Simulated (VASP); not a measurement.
A run of VASP 6.6.1 is set up as follows.

INCAR

```
PREC = Accurate ; ENCUT = 600
EDIFF = 1E-6 ; ISMEAR = -1
SIGMA = 0.08 ; LREAL = F
LASPH = T ; NELM = 120
ALGO = Normal ; ISIF = 2
LWAVE = F ; LCHARG = F
GGA = PS ; NBANDS = 26
GGA_COMPAT = F
```

Contents of KPOINTS:

```
Automatic mesh
0
Gamma
  11 11 11
```

Contents of POSCAR:

```
CrCuO2
1.0
    1.3567334696      0.7833104339      5.2017090043
   -1.3567334696      0.7833104339      5.2017090043
    0.0000000000     -1.5666208678      5.2017090043
Cr Cu O
1 1 2
Direct
    0.5000000000      0.5000000000      0.5000000000
    0.0000000000      0.0000000000      0.0000000000
    0.1079200000      0.1079200000      0.1079200000
    0.8920800000      0.8920800000      0.8920800000
```

Potentials or basis: VASP PAW PBE potentials, release 64 (Cr_pv, Cu, O).

Command:

```bash
$ cat potpaw_PBE.64/Cr_pv/POTCAR potpaw_PBE.64/Cu/POTCAR potpaw_PBE.64/O/POTCAR > POTCAR
$ mpirun -np 1 vasp_std > vasp.out
```

Q: Predict the band gap on the k mesh.

A: Zero (an odd number of electrons rules out a gap without spin polarisation).

Q: Estimate the largest force.

A: 1.710 eV/Å.

Forces in eV/Å, atoms in the order of the input:
```
Cr   0.000  0.000  0.000
Cu   0.000  0.000  0.000
O    0.000  0.000 -1.710
O    0.000  0.000  1.710
```

Caveat: an empty level that is flat over the whole mesh can mark a ghost state of the potentials, or a narrow d or f band; the PAW data sets were made with another functional, which shifts forces and pressure a little; an odd number of electrons without spin polarisation forces a metal; a magnetic or distorted state may lie lower; the run has no spin polarisation; semilocal functionals often make such compounds metallic where correlation or magnetic order opens a gap, which also shifts bond lengths. Spin polarisation is off, so any magnetic state and its effect on volume and gap are missing.

Time and hardware: the PBEsol single point behind this (4 atoms in its input) took 15 min on one MPI rank of Intel Xeon 8259CL. The machine was shared, so the time is rough.
